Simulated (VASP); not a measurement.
# Ta2AlF3 (P-62m) in VASP: relaxation of cell and atoms with PBE

Aim: the relaxation of cell and atoms of Ta2AlF3 with PBE.

Everything below comes from runs of VASP 6.6.1. Logs are shortened: lines on timing, memory, paths and dates and some standing lists are left out, and cuts for length are marked.

## 1. The cell of the first run

It takes space group P-62m (No. 189, hexagonal). Conventional cell: a = 4.500 Å, b = 4.500 Å, c = 4.868 Å, α = 90.00°, β = 90.00°, γ = 120.00°. Within 2.0 Å of Ta (site symmetry -6) lie 3 F at 1.47 Å. Al (site symmetry -62m) has 3 F at 1.56 Å within 2.1 Å. F (site symmetry m2m) has 2 Ta at 1.47 Å and 1 Al at 1.56 Å within 2.0 Å.

The cell was generated, and may not be a known phase.

## 2. Relaxation of cell and atoms, PBE

INCAR

```
SYSTEM = Ta2AlF3
PREC     = Accurate       ! precision mode
ENCUT    = 800            ! plane-wave cutoff, eV
EDIFF    = 1E-7           ! SCF threshold, eV
ISMEAR   = 0              ! smearing method
SIGMA    = 0.1            ! smearing width, eV
LREAL    = .FALSE.        ! projectors in reciprocal space
LASPH    = .TRUE.         ! aspherical terms in the spheres
NELM     = 300            ! most SCF steps
ALGO     = All            ! electronic algorithm
ISIF     = 3              ! what is computed and relaxed
LWAVE    = .FALSE.        ! write WAVECAR
LCHARG   = .FALSE.        ! write CHGCAR
GGA      = PE             ! functional
IBRION   = 2              ! ionic algorithm
NSW      = 90             ! ionic steps
EDIFFG   = -0.04          ! ionic threshold
GGA_COMPAT= .FALSE.      
NELMIN   = 4            
ISEARCH  = 1            
KPAR     = 4
```

KPOINTS

```
Automatic mesh
0
G
  6 6 4
  0 0 0
```

POSCAR

```
Ta2AlF3
1.0
    4.5002711300      0.0000000000      0.0000000000
   -2.2501355700      3.8973491300      0.0000000000
    0.0000000000      0.0000000000      4.8684001300
Ta Al F
2 1 3
Direct
    0.3333333300      0.6666666700      0.5000000000
    0.6666666700      0.3333333300      0.5000000000
    0.0000000000      0.0000000000      0.5000000000
    0.3476811900      0.0000000000      0.5000000000
    0.0000000000      0.3476811900      0.5000000000
    0.6523188100      0.6523188100      0.5000000000
```

Potentials or basis: VASP PAW PBE potentials, release 64 (Ta_pv, Al, F).

Command:

```sh
> cat potpaw_PBE.64/Ta_pv/POTCAR potpaw_PBE.64/Al/POTCAR potpaw_PBE.64/F/POTCAR > POTCAR
> mpirun -np 4 vasp_std > vasp.out
```

OUTCAR:

```text
SYSTEM = Ta2AlF3
   PREC = Accurate
   ENCUT = 800
   EDIFF = 1E-7
   ISMEAR = 0
   LREAL = .FALSE.
   LASPH = .TRUE.
   NELM = 300
   ISIF = 3
   GGA = PE
   IBRION = 2
   NSW = 90
   EDIFFG = -0.04
   NELMIN = 4

 ion  position               nearest neighbor table
   1  0.333  0.667  0.500-   4 1.47   5 1.47   6 1.47   2 2.60   3 2.60   2 2.60   3 2.60   3 2.60
                             2 2.60
   2  0.667  0.333  0.500-   5 1.47   4 1.47   6 1.47   1 2.60   3 2.60   1 2.60   3 2.60   3 2.60
                             1 2.60
   3  0.000  0.000  0.500-   4 1.56   6 1.56   5 1.56   2 2.60   1 2.60   2 2.60   1 2.60   2 2.60
                             1 2.60
   4  0.348  0.000  0.500-   1 1.47   2 1.47   3 1.56
   5  0.000  0.348  0.500-   2 1.47   1 1.47   3 1.56
   6  0.652  0.652  0.500-   1 1.47   2 1.47   3 1.56

  LATTYP: Found a hexagonal cell.
 ALAT       =     4.5002711300
 C/A-ratio  =     1.0818015158

  Lattice vectors:

 A1 = (   4.5002711300,   0.0000000000,   0.0000000000)
 A2 = (  -2.2501355700,   3.8973491300,   0.0000000000)
 A3 = (   0.0000000000,   0.0000000000,   4.8684001300)

Analysis of symmetry for initial positions (statically):
=====================================================================
 Subroutine PRICEL returns:
 Original cell was already a primitive cell.

 Routine SETGRP: Setting up the symmetry group for a
 hexagonal supercell.

 Subroutine GETGRP returns: Found 12 space group operations
 (whereof 12 operations were pure point group operations)
 out of a pool of 24 trial point group operations.

The static configuration has the point symmetry D_3h.

Analysis of symmetry for dynamics (positions and initial velocities):
=====================================================================
 Subroutine PRICEL returns:
 Original cell was already a primitive cell.

 Routine SETGRP: Setting up the symmetry group for a
 hexagonal supercell.

 Subroutine GETGRP returns: Found 12 space group operations
 (whereof 12 operations were pure point group operations)
 out of a pool of 24 trial point group operations.

The dynamic configuration has the point symmetry D_3h.

 Subroutine INISYM returns: Found 12 space group operations
 (whereof 12 operations are pure point group operations),
 and found     1 'primitive' translations

----------------------------------------------------------------------------------------

                                     Primitive cell

  volume of cell :      85.3875

  direct lattice vectors                    reciprocal lattice vectors
     4.500271130  0.000000000  0.000000000     0.222208834  0.128292330  0.000000000
    -2.250135570  3.897349130  0.000000000     0.000000000  0.256584660  0.000000000
     0.000000000  0.000000000  4.868400130     0.000000000  0.000000000  0.205406288

  length of vectors
     4.500271130  4.500271139  4.868400130     0.256584660  0.256584660  0.205406288

  position of ions in fractional coordinates (direct lattice)
     0.333333330  0.666666670  0.500000000
     0.666666670  0.333333330  0.500000000
     0.000000000  0.000000000  0.500000000
     0.347681190  0.000000000  0.500000000
     0.000000000  0.347681190  0.500000000
     0.652318810  0.652318810  0.500000000

  ion indices of the primitive-cell ions
   primitive index   ion index
                 1           1
                 2           2
                 3           3
                 4           4
                 5           5
                 6           6

----------------------------------------------------------------------------------------

 KPOINTS: Automatic mesh

Automatic generation of k-mesh.
 Grid dimensions read from file:
 generate k-points for:    6    6    4

 Generating k-lattice:

  Cartesian coordinates                     Fractional coordinates (reciprocal lattice)
     0.037034806  0.021382055  0.000000000     0.166666667  0.000000000  0.000000000
     0.000000000  0.042764110  0.000000000     0.000000000  0.166666667  0.000000000
     0.000000000  0.000000000  0.051351572     0.000000000  0.000000000  0.250000000

  Length of vectors
     0.042764110  0.042764110  0.051351572

  Shift w.r.t. Gamma in fractional coordinates (k-lattice)
     0.000000000  0.000000000  0.000000000

 Subroutine IBZKPT returns following result:
 ===========================================

 Found     21 irreducible k-points:

 Following reciprocal coordinates:
            Coordinates               Weight
  0.000000  0.000000  0.000000      1.000000
  0.166667 -0.000000  0.000000      6.000000
  0.333333  0.000000  0.000000      6.000000
  0.500000  0.000000  0.000000      3.000000
  0.166667  0.166667  0.000000      6.000000
  0.333333  0.166667  0.000000     12.000000
[... 13 lines left out ...]
  0.333333  0.166667  0.500000     12.000000
  0.333333  0.333333  0.500000      2.000000
   k-points           NKPTS =     21   k-points in BZ     NKDIM =     21   number of bands    NBANDS=     27
   number of dos      NEDOS =    301   number of ions     NIONS =      6
   total plane-waves  NPLWV =  84672
   dimension x,y,z NGX =    42 NGY =   42 NGZ =   48
   dimension x,y,z NGXF=    84 NGYF=   84 NGZF=   96
   ions per type =               2   1   3
   NGX,Y,Z   is equivalent  to a cutoff of  15.52, 15.52, 16.39 a.u.
   NGXF,Y,Z  is equivalent  to a cutoff of  31.03, 31.03, 32.78 a.u.
 SYSTEM =  Ta2AlF3
   PREC   = accura    normal or accurate (medium, high low for compatibility)
   ISTART =      0    job   : 0-new  1-cont  2-samecut
   ICHARG =      2    charge: 1-file 2-atom 10-const
   ISPIN  =      1    spin polarized calculation?
   LNONCOLLINEAR =      F non collinear calculations
   LSORBIT =      F    spin-orbit coupling
   LASPH  =      T    aspherical Exc in radial PAW
   ENCUT  =  800.0 eV  58.80 Ry    7.67 a.u.  10.38 10.38 11.23*2*pi/ulx,y,z
   NELM   =    300;   NELMIN=  4; NELMDL= -5     # of ELM steps
   EDIFF  = 0.1E-06   stopping-criterion for ELM
   LREAL  =      F    real-space projection
   EDIFFG = -.4E-01   stopping-criterion for IOM
   NSW    =     90    number of steps for IOM
   IBRION =      2    ionic relax: 0-MD 1-quasi-New 2-CG
   NFREE  =      1    steps in history (QN), initial steepest desc. (CG)
   ISIF   =      3    stress and relaxation
   ISYM   =      2    0-nonsym 1-usesym 2-fastsym
   POTIM  = 0.5000    time-step for ionic-motion
   TEBEG  =    0.0;   TEEND  =   0.0 temperature during run
   PSTRESS=    0.0 pullay stress
   NELECT =      46.0000    total number of electrons
   NUPDOWN=      -1.0000    fix difference up-down
   EMIN   =  10.00;   EMAX   =-10.00  energy-range for DOS
   EFERMI =   0.00;   METHOD = LEGACY
   ISMEAR =     0;   SIGMA  =   0.10  broadening in eV -4-tet -1-fermi 0-gaus
   EFERMI_NEDOS =   21; number of points for ismear=-14 and -15
   IALGO  =     58    algorithm
   IMIX   =      4    mixing-type and parameters
     AMIX     =   0.40;   BMIX     =  1.00
     AMIX_MAG =   1.60;   BMIX_MAG =  1.00
  volume/ion in A,a.u.               =      14.23        96.04
  Fermi-wavevector in a.u.,A,eV,Ry     =   1.332077  2.517261 24.142577  1.774429
  Thomas-Fermi vector in A             =   2.461039
   LORBIT       =      0    0 simple, 1 ext, 2 COOP (PROOUT), +10 PAW based schemes
   GGA     = PE    functional components
   LHFCALC =     F    Hartree Fock is set to
   AEXX    =    0.0000 exact exchange contribution
   IVDW    =     0    specifies the selected vdW correction
   LEPSILON=     F    determine dielectric tensor
   LRPA    =     F    only Hartree local field effects (RPA)
 conjugate gradient relaxation of ions
 non-spin polarized calculation
 Gauss-broadening in eV      SIGMA  =   0.10
  energy-cutoff  :      800.00
  volume of cell :       85.39
 maximum number of plane-waves:      4445
 NGX is ok and might be reduce to    42

--------------------------------------- Ionic step        1  -------------------------------------------

 number of electron      46.0000009 magnetization

 Free energy of the ion-electron system (eV)
  ---------------------------------------------------
  ext. energy  EPLUGINS =         0.00000000
  ---------------------------------------------------
  free energy    TOTEN  =        27.75723402 eV

  energy without entropy =       27.78454469  energy(sigma->0) =       27.77088936

------------------------ aborting loop because EDIFF is reached ----------------------------------------

  FORCE on cell =-STRESS in cart. coord.  units (eV):
  Direction    XX          YY          ZZ          XY          YZ          ZX
  --------------------------------------------------------------------------------------
  -------------------------------------------------------------------------------------
  Total      253.7028438    253.7028448     -1.8267020     -0.0000003      0.0000000     -0.0000000
  in kB     4760.3804221   4760.3804404    -34.2755190     -0.0000061      0.0000000     -0.0000000
  external PRESSURE =    3162.1617812 kB  Pullay stress =       0.0000000 kB
[... 27 lines left out ...]
--------------------------------------- Ionic step        2  -------------------------------------------

 number of electron      46.0001399 magnetization

------------------------ aborting loop EDIFF was not reached (unconverged)  ----------------------------

  FORCE on cell =-STRESS in cart. coord.  units (eV):
  Direction    XX          YY          ZZ          XY          YZ          ZX
  --------------------------------------------------------------------------------------
  -------------------------------------------------------------------------------------
  Total     1310.0068077   1310.0068195   -240.4945842     -0.0000039      0.0000000     -0.0000000
  in kB     2699.6167729   2699.6167972   -495.6029308     -0.0000081      0.0000000     -0.0000000
  external PRESSURE =    1634.5435464 kB  Pullay stress =       0.0000000 kB
[... 27 lines left out ...]
--------------------------------------- Ionic step        3  -------------------------------------------

 number of electron      45.9964519 magnetization

------------------------ aborting loop EDIFF was not reached (unconverged)  ----------------------------

  FORCE on cell =-STRESS in cart. coord.  units (eV):
  Direction    XX          YY          ZZ          XY          YZ          ZX
  --------------------------------------------------------------------------------------
  -------------------------------------------------------------------------------------
  Total     -750.9119314   -750.9119394    -22.7910893      0.0000027      0.0000000      0.0000000
  in kB     -178.4241855   -178.4241874     -5.4153908      0.0000006      0.0000000      0.0000000
  external PRESSURE =    -120.7545879 kB  Pullay stress =       0.0000000 kB
[... 2572 lines left out ...]
     26       7.0163      0.00000
     27       7.3834      0.00000

[... ionic steps 4 to 39 ...]

--------------------------------------- Ionic step       40  -------------------------------------------

 number of electron      46.0000004 magnetization

------------------------ aborting loop because EDIFF is reached ----------------------------------------
[... 75 lines left out ...]
--------------------------------------- Ionic step       42  -------------------------------------------

 number of electron      46.0000004 magnetization

 Free energy of the ion-electron system (eV)
  ---------------------------------------------------
  ext. energy  EPLUGINS =         0.00000000
  ---------------------------------------------------
  free energy    TOTEN  =       -37.05054176 eV

  energy without entropy =      -37.03633036  energy(sigma->0) =      -37.04343606

 E-fermi :   4.7844     XC(G=0): -10.4709

 val. band max:        4.7376920148   @ k =   0.3333   0.1667   0.2500
 cond. band min:       4.8510184130   @ k =   0.5000   0.0000   0.2500
 fundamental gap:      0.1133263981
 Fermi energy:         4.7844099802
[... 661 lines left out ...]
  FREE ENERGIE OF THE ION-ELECTRON SYSTEM (eV)
  ---------------------------------------------------
  free  energy   TOTEN  =       -37.0505417618 eV

  energy  without entropy=      -37.0363303486  energy(sigma->0) =      -37.04343606

 reached required accuracy - stopping structural energy minimisation
```

Wall time 75 min (4 MPI ranks of AMD EPYC 9R45 (Zen 5), shared host); peak memory 0.41 GiB.

What came out:

```yaml
Free_energy: -37.0505 eV
Relaxed_volume: 15.78 Å³/atom
Relaxed_cell: a = 6.328 Å, b = 6.328 Å, c = 2.730 Å, α = 90.00°, β = 90.00°, γ = 120.00°
Space_group_after_relaxing_to_0.1_Å: P-62m (No. 189)
Pressure_after_relaxing: 0.2 GPa
Largest_force_after_relaxing: 0.025 eV/Å
Band_gap_on_the_k_mesh: zero (bands 23 and 24 overlap by 0.58 eV)
```

Forces on the atoms (eV/Å):
```
Ta   0.000  0.000  0.000
Ta   0.000  0.000  0.000
Al   0.000  0.000  0.000
F    0.025  0.000  0.000
F   -0.013  0.022  0.000
F   -0.013 -0.022  0.000
```

Final structure:
```xyz
6
Lattice="6.3282 0.0000 0.0000 -3.1641 5.4804 0.0000 0.0000 0.0000 2.7297" Properties=species:S:1:pos:R:3 pbc="T T T"
Ta    0.0000    3.6536    1.3648
Ta    3.1641    1.8268    1.3648
Al    0.0000    0.0000    1.3648
F     1.0874    5.4804    1.3648
F    -2.1258    3.6820    1.3648
F     1.0383    1.7985    1.3648
```

Caveat: a cell axis changed by over 15 % at a fixed basis, so the end point is rough; spin-orbit coupling is left out, which moves the levels of the heavy elements.

The gap in the log of VASP goes by the Fermi energy; the results here count the filled bands.